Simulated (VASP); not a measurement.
# WF (R3m) in VASP: further runs

WF is run at these levels: PBE, PBE+D3(BJ), PBE+D4; tasks: single point, relaxation of cell and atoms.

All numbers are computed with VASP 6.6.1; they aren't measurements. Logs are shortened: lines on timing, memory, paths and dates and some standing lists are left out, and cuts for length are marked.

## Step 1: The cell of the first run

Symmetry: R3m, No. 160, trigonal system. The conventional cell has a = 2.738 Å, b = 2.738 Å, c = 15.012 Å, α = 90.00°, β = 90.00°, γ = 120.00°. W (site symmetry 3m) has 1 F at 1.87 Å within 2.5 Å. F (site symmetry 3m) has 1 W at 1.87 Å within 2.5 Å.

## Step 2: Single point, PBE

File INCAR:

```
PREC = Accurate
ENCUT = 520
EDIFF = 1E-7
ISMEAR = -1
SIGMA = 0.05
LREAL = F
LASPH = T
NELM = 100
ALGO = Normal
ISIF = 2
LWAVE = F
LCHARG = T
GGA = PE
LELF = T
LVHAR = T
NBANDS = 18
```

File KPOINTS:

```
Automatic mesh
0
Gamma
  11 11 11
```

File POSCAR:

```
WF
1.0
    1.3688997493      0.7903362838      5.0039439823
   -1.3688997493      0.7903362838      5.0039439823
    0.0000000000     -1.5806676324      5.0039447618
W F
1 1
Direct
    0.8132560610      0.8132560610      0.8132560610
    0.9379839390      0.9379839390      0.9379839390
```

Potentials or basis: VASP PAW PBE potentials, release 64 (W_sv, F).

The run is started by

```sh
$ cat potpaw_PBE.64/W_sv/POTCAR potpaw_PBE.64/F/POTCAR > POTCAR
$ mpirun -np 1 vasp_std > vasp.out
```

OUTCAR:

```text
PREC = Accurate
   ENCUT = 520
   EDIFF = 1E-7
   ISMEAR = -1
   LREAL = F
   LASPH = T
   NELM = 100
   ISIF = 2
   GGA = PE

 ion  position               nearest neighbor table
   1  0.813  0.813  0.813-   2 1.87
   2  0.938  0.938  0.938-   1 1.87

  LATTYP: Found a trigonal (rhomboedric) cell.
 ALAT       =     5.2476636080
 COS(alpha) =     0.8639052700

  Lattice vectors:

 A1 = (   1.3688997493,   0.7903362838,   5.0039439823)
 A2 = (  -1.3688997493,   0.7903362838,   5.0039439823)
 A3 = (   0.0000000000,  -1.5806676324,   5.0039447618)

Analysis of symmetry for initial positions (statically):
=====================================================================
 Subroutine PRICEL returns:
 Original cell was already a primitive cell.

 Routine SETGRP: Setting up the symmetry group for a
 trigonal (rhombohedral) supercell.

 Subroutine GETGRP returns: Found  6 space group operations
 (whereof  6 operations were pure point group operations)
 out of a pool of 12 trial point group operations.

The static configuration has the point symmetry C_3v.

Analysis of symmetry for dynamics (positions and initial velocities):
=====================================================================
 Subroutine PRICEL returns:
 Original cell was already a primitive cell.

 Routine SETGRP: Setting up the symmetry group for a
 trigonal (rhombohedral) supercell.

 Subroutine GETGRP returns: Found  6 space group operations
 (whereof  6 operations were pure point group operations)
 out of a pool of 12 trial point group operations.

The dynamic configuration has the point symmetry C_3v.

 Subroutine INISYM returns: Found  6 space group operations
 (whereof  6 operations are pure point group operations),
 and found     1 'primitive' translations

----------------------------------------------------------------------------------------

                                     Primitive cell

  volume of cell :      32.4823

  direct lattice vectors                    reciprocal lattice vectors
     1.368899749  0.790336284  5.003943982     0.365256842  0.210881158  0.066614049
    -1.368899749  0.790336284  5.003943982    -0.365256842  0.210881158  0.066614049
     0.000000000 -1.580667632  5.003944762     0.000000000 -0.421762251  0.066614257

  length of vectors
     5.247663608  5.247663608  5.247663608     0.426990463  0.426990463  0.426990463

  position of ions in fractional coordinates (direct lattice)
     0.813256061  0.813256061  0.813256061
     0.937983939  0.937983939  0.937983939

  ion indices of the primitive-cell ions
   primitive index   ion index
                 1           1
                 2           2

----------------------------------------------------------------------------------------

 KPOINTS: Automatic mesh

Automatic generation of k-mesh.
 Grid dimensions read from file:
 generate k-points for:   11   11   11

 Generating k-lattice:

  Cartesian coordinates                     Fractional coordinates (reciprocal lattice)
     0.033205167  0.019171014  0.006055823     0.090909091  0.000000000  0.000000000
    -0.033205167  0.019171014  0.006055823     0.000000000  0.090909091  0.000000000
     0.000000000 -0.038342023  0.006055842    -0.000000000 -0.000000000  0.090909091

  Length of vectors
     0.038817315  0.038817315  0.038817315

  Shift w.r.t. Gamma in fractional coordinates (k-lattice)
     0.000000000  0.000000000  0.000000000

 Subroutine IBZKPT returns following result:
 ===========================================

 Found    146 irreducible k-points:

 Following reciprocal coordinates:
            Coordinates               Weight
  0.000000  0.000000  0.000000      1.000000
  0.090909 -0.000000 -0.000000      6.000000
  0.181818 -0.000000 -0.000000      6.000000
  0.272727 -0.000000  0.000000      6.000000
  0.363636 -0.000000  0.000000      6.000000
  0.454545 -0.000000 -0.000000      6.000000
[... 16 lines left out ...]
 -0.272727  0.181818 -0.000000     12.000000
 -0.181818  0.181818  0.000000      6.000000
 [... further k-points ...]
   k-points           NKPTS =    146   k-points in BZ     NKDIM =    146   number of bands    NBANDS=     18
   number of dos      NEDOS =    301   number of ions     NIONS =      2
   total plane-waves  NPLWV =  64000
   dimension x,y,z NGX =    40 NGY =   40 NGZ =   40
   dimension x,y,z NGXF=    80 NGYF=   80 NGZF=   80
   ions per type =               1   1
   NGX,Y,Z   is equivalent  to a cutoff of  12.67, 12.67, 12.67 a.u.
   NGXF,Y,Z  is equivalent  to a cutoff of  25.34, 25.34, 25.34 a.u.
 SYSTEM =  unknown system
   PREC   = accura    normal or accurate (medium, high low for compatibility)
   ISTART =      0    job   : 0-new  1-cont  2-samecut
   ICHARG =      2    charge: 1-file 2-atom 10-const
   ISPIN  =      1    spin polarized calculation?
   LNONCOLLINEAR =      F non collinear calculations
   LSORBIT =      F    spin-orbit coupling
   LASPH  =      T    aspherical Exc in radial PAW
   ENCUT  =  520.0 eV  38.22 Ry    6.18 a.u.   9.76  9.76  9.76*2*pi/ulx,y,z
   NELM   =    100;   NELMIN=  2; NELMDL= -5     # of ELM steps
   EDIFF  = 0.1E-06   stopping-criterion for ELM
   LREAL  =      F    real-space projection
   EDIFFG = 0.1E-05   stopping-criterion for IOM
   NSW    =      0    number of steps for IOM
   IBRION =     -1    ionic relax: 0-MD 1-quasi-New 2-CG
   NFREE  =      0    steps in history (QN), initial steepest desc. (CG)
   ISIF   =      2    stress and relaxation
   ISYM   =      2    0-nonsym 1-usesym 2-fastsym
   POTIM  = 0.5000    time-step for ionic-motion
   TEBEG  =    0.0;   TEEND  =   0.0 temperature during run
   PSTRESS=    0.0 pullay stress
   NELECT =      21.0000    total number of electrons
   NUPDOWN=      -1.0000    fix difference up-down
   EMIN   =  10.00;   EMAX   =-10.00  energy-range for DOS
   EFERMI =   0.00;   METHOD = LEGACY
   ISMEAR =    -1;   SIGMA  =   0.05  broadening in eV -4-tet -1-fermi 0-gaus
   EFERMI_NEDOS =   21; number of points for ismear=-14 and -15
   IALGO  =     38    algorithm
   IMIX   =      4    mixing-type and parameters
     AMIX     =   0.40;   BMIX     =  1.00
     AMIX_MAG =   1.60;   BMIX_MAG =  1.00
  volume/ion in A,a.u.               =      16.24       109.60
  Fermi-wavevector in a.u.,A,eV,Ry     =   1.415574  2.675046 27.264018  2.003849
  Thomas-Fermi vector in A             =   2.536998
   LORBIT       =      0    0 simple, 1 ext, 2 COOP (PROOUT), +10 PAW based schemes
   GGA     = PE    functional components
   LHFCALC =     F    Hartree Fock is set to
   AEXX    =    0.0000 exact exchange contribution
   IVDW    =     0    specifies the selected vdW correction
   LEPSILON=     F    determine dielectric tensor
   LRPA    =     F    only Hartree local field effects (RPA)
 non-spin polarized calculation
  energy-cutoff  :      520.00
  volume of cell :       32.48
 maximum number of plane-waves:       888
   NGX = 19   NGY = 19   NGZ = 19

 number of electron      21.0000001 magnetization

 Free energy of the ion-electron system (eV)
  ---------------------------------------------------
  ext. energy  EPLUGINS =         0.00000000
  ---------------------------------------------------
  free energy    TOTEN  =       -15.84203045 eV

  energy without entropy =      -15.83170614  energy(sigma->0) =      -15.83686830

 E-fermi :   4.7331     XC(G=0): -10.7343

 val. band max:        4.7311115762   @ k =   0.2727   0.2727   0.0909
 cond. band min:       4.7564827904   @ k =  -0.4545   0.4545   0.2727
 fundamental gap:      0.0253712141
 Fermi energy:         4.7331311930

 k-point     1 :       0.0000    0.0000    0.0000
  band No.  band energies     occupation
      1     -69.4235      2.00000
      2     -34.1263      2.00000
      3     -32.8170      2.00000
      4     -32.8170      2.00000
      5     -19.4741      2.00000
      6      -1.9116      2.00000
[... 10 lines left out ...]
     17      19.2688      0.00000
     18      25.0183      0.00000

 k-point     2 :       0.0909   -0.0000   -0.0000
  band No.  band energies     occupation
      1     -69.4143      2.00000
      2     -34.1118      2.00000
      3     -32.9228      2.00000
      4     -32.8410      2.00000
      5     -19.4374      2.00000
      6      -1.8387      2.00000
[... 10 lines left out ...]
     17      20.0921      0.00000
     18      24.3601      0.00000

 k-point     3 :       0.1818   -0.0000   -0.0000
  band No.  band energies     occupation
      1     -69.3898      2.00000
      2     -34.0727      2.00000
      3     -33.2003      2.00000
      4     -32.9049      2.00000
      5     -19.3394      2.00000
      6      -1.7643      2.00000
[... 10 lines left out ...]
     17      21.7580      0.00000
     18      22.3997      0.00000

 k-point     4 :       0.2727   -0.0000    0.0000
  band No.  band energies     occupation
      1     -69.3574      2.00000
      2     -34.0211      2.00000
      3     -33.5505      2.00000
      4     -32.9875      2.00000
      5     -19.2073      2.00000
      6      -1.6637      2.00000
[... 10 lines left out ...]
     17      20.0778      0.00000
     18      21.4456      0.00000

 k-point     5 :       0.3636   -0.0000    0.0000
  band No.  band energies     occupation
      1     -69.3276      2.00000
      2     -33.9733      2.00000
      3     -33.8604      2.00000
      4     -33.0622      2.00000
      5     -19.0827      2.00000
      6      -1.7006      2.00000
[... 10 lines left out ...]
     17      18.0320      0.00000
     18      21.1566      0.00000

 k-point     6 :       0.4545   -0.0000   -0.0000
  band No.  band energies     occupation
      1     -69.3097      2.00000
      2     -34.0398      2.00000
      3     -33.9446      2.00000
      4     -33.1062      2.00000
      5     -19.0070      2.00000
      6      -2.0157      2.00000
[... 307 lines left out ...]
 k-point    21 :      -0.4545    0.1818    0.0000
  band No.  band energies     occupation
      1     -69.3015      2.00000
      2     -33.9322      2.00000
      3     -33.9298      2.00000
      4     -33.3397      2.00000
      5     -18.9710      2.00000
      6      -1.7761      2.00000
[... 10 lines left out ...]
     17      18.6706      0.00000
     18      19.5830      0.00000

 k-point    22 :      -0.3636    0.1818    0.0000
  band No.  band energies     occupation
      1     -69.3015      2.00000
      2     -33.9322      2.00000
      3     -33.9297      2.00000
      4     -33.3397      2.00000
      5     -18.9726      2.00000
      6      -1.7832      2.00000
[... 10 lines left out ...]
     17      18.7016      0.00000
     18      19.3008      0.00000

 k-point    23 :      -0.2727    0.1818   -0.0000
  band No.  band energies     occupation
      1     -69.3165      2.00000
      2     -33.9557      2.00000
      3     -33.8238      2.00000
      4     -33.2536      2.00000
      5     -19.0379      2.00000
      6      -1.6405      2.00000
[... 10 lines left out ...]
     17      18.4752      0.00000
     18      19.7941      0.00000

 k-point    24 :      -0.1818    0.1818    0.0000
  band No.  band energies     occupation
      1     -69.3417      2.00000
      2     -33.9960      2.00000
      3     -33.6340      2.00000
      4     -33.1153      2.00000
      5     -19.1442      2.00000
      6      -1.5951      2.00000
[... 10 lines left out ...]
     17      19.6569      0.00000
     18      20.5663      0.00000

 [... further k-points ...]
[... 5 lines left out ...]
  --------------------------------------------------------------------------------------
  -------------------------------------------------------------------------------------
  Total        0.0156888      0.0156888      0.6673743      0.0000000      0.0000002      0.0000000
  in kB        0.7738425      0.7738425     32.9180191      0.0000000      0.0000106      0.0000000
  external PRESSURE =      11.4885681 kB  Pullay stress =       0.0000000 kB

 VOLUME and BASIS-vectors are now :
 -----------------------------------------------------------------------------
  energy-cutoff  :      520.00
  volume of cell :       32.48
      direct lattice vectors                 reciprocal lattice vectors
     1.368899749  0.790336284  5.003943982     0.365256842  0.210881158  0.066614049
    -1.368899749  0.790336284  5.003943982    -0.365256842  0.210881158  0.066614049
     0.000000000 -1.580667632  5.003944762     0.000000000 -0.421762251  0.066614257

 POSITION                                       TOTAL-FORCE (eV/Angst)
 -----------------------------------------------------------------------------------
      0.00000      0.00000     12.20846         0.000000     -0.000000     -0.395195
      0.00000      0.00000     14.08086         0.000000      0.000000      0.395195
 -----------------------------------------------------------------------------------
    total drift:                                0.000000     -0.000000      0.000135

  FREE ENERGIE OF THE ION-ELECTRON SYSTEM (eV)
  ---------------------------------------------------
  free  energy   TOTEN  =       -15.8420304532 eV

  energy  without entropy=      -15.8317061415  energy(sigma->0) =      -15.83686830
```

Wall time 4.1 min (1 thread of Intel Xeon 6975P-C (Granite Rapids), shared host); peak memory 0.29 GiB.

What came out:

```
Free energy            : -15.8420 eV
Pressure               : 1.1 GPa
Largest force          : 0.395 eV/Å
Band gap on the k mesh : zero (an odd number of electrons rules out a gap without spin polarisation)
```

Forces in eV/Å, atoms in the order of the input:
```
W    0.000  0.000 -0.395
F    0.000  0.000  0.395
```

Caveat: spin-orbit coupling is left out, which moves the levels of the heavy elements; an odd number of electrons without spin polarisation forces a metal; a magnetic or distorted state may lie lower.

[end of part 1 of 3]

The gap in the log of VASP goes by the Fermi energy; the results here count the filled bands.